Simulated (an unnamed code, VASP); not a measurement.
One calculation of TiO3, two programs

```
Ti O
1.0
     2.95341    0.00000    0.00000
     0.00000    4.00609    0.00000
     0.00000    0.00000    7.67954
Ti O
2 6
Direct
  0.00000 0.00000 0.63807
  0.50000 0.50000 0.36193
  0.00000 0.31980 0.20723
  0.00000 0.68020 0.20723
  0.50000 0.81980 0.79277
  0.50000 0.18020 0.79277
  0.50000 0.00000 0.45875
  0.00000 0.50000 0.54125
```

Alike in both runs: functional PBE; k mesh 4 × 4 × 4; occupations gaussian, width 0.1 eV; no spin polarisation.

The unnamed code relaxed the structure, and its values are those at the end. VASP's run is a single point on that final structure, the one shown.

|  | VASP | unnamed code |
| --- | --- | --- |
| version | VASP 6.6.1 | unnamed code |
| potentials or method | VASP PAW PBE potentials, release 64 (Ti_sv, O) | scalar-relativistic, plane waves, PAW |
| plane-wave cutoff (eV) | 520 | 420 |
| valence electrons in the cell | 60 | 60 |

The unnamed code gave:

```
gap on the k mesh at the Fermi level (eV) : 2.38
least direct gap on the mesh (eV)         : 2.44
pressure (GPa)                            : 0.0
rms of the force components (eV/Å)        : 0.001
```

Task: What did VASP give for the same quantities?

Result: gap on the k mesh at the Fermi level (eV): 2.35; least direct gap on the mesh (eV): 2.41; pressure (GPa): 1.1; rms of the force components (eV/Å): 0.139.

One of these differences is far larger than is usual between the two programs; its cause wasn't traced. The functional is the same, so the differences come from potentials, cutoffs and numerics.

The k mesh is coarse, so the values compare programs but aren't converged.

Run times:

|  | unnamed code | VASP |
| --- | --- | --- |
| wall time | 257 s | not given |
| run on | 1 thread | 1 core |
| processor | Arm Neoverse V2 | AMD EPYC 7R13 (Zen 3) |
| launch command | `dft run input.yaml --threads 1 --pin off --max-ram 2560MiB --backend cpu --events-out ev --progress --plain --runs-dir out` | `mpirun -np 1 vasp_std > vasp.out` |

Each time is that of a single run on a shared host, so it is rough. The unnamed code's time covers its whole relaxation, of 52 steps. The unnamed code was a development build. These times show the scale of the cost.
